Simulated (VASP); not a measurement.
A run of VASP 6.6.1:

File INCAR:

```
ALGO = Normal ; EDIFF = 1E-6
ENCUT = 840 ; GGA = PE
GGA_COMPAT = F ; ISIF = 2
ISMEAR = 0 ; LASPH = T
LCHARG = T ; LELF = T
LREAL = F ; LVHAR = T
LWAVE = F ; NBANDS = 38
NELM = 120 ; PREC = Accurate
SIGMA = 0.1
```

File KPOINTS:

```
k-points
0
Gamma
  8 6 4
```

File POSCAR:

```
MgC
1.0
    0.0001868429      0.0029711340      2.6184155892
    1.4836706593     -5.5209522110      0.0058073905
    5.4939137426      5.9934328699     -0.0062541740
Mg C
4 4
Direct
    0.2499652203      0.7915787813      0.0628648593
    0.2501025189      0.2915889623      0.5628853238
    0.7498959272      0.7084082673      0.4371109137
    0.7500346110      0.2084230378      0.9371400969
    0.2499181835      0.3232270885      0.2773019893
    0.2500909466      0.8232594775      0.7772791029
    0.7499099478      0.1767418183      0.2227212255
    0.7500826447      0.6767725671      0.7226964886
```

Potentials or basis: VASP PAW PBE potentials, release 64 (Mg_sv, C).

Launch:

```bash
$ cat potpaw_PBE.64/Mg_sv/POTCAR potpaw_PBE.64/C/POTCAR > POTCAR
$ mpirun -np 1 vasp_std > vasp.out
```

Hardware: 1 thread of Intel(R) Xeon(R) 6975P-C (Granite Rapids), with other jobs on the host.

Question: Estimate the wall time of this run.

Answer: Run time: 11 min on 1 thread of Intel(R) Xeon(R) 6975P-C (Granite Rapids) (shared host), peak memory 0.74 GiB. Counts: scf iterations 14, k points 100.
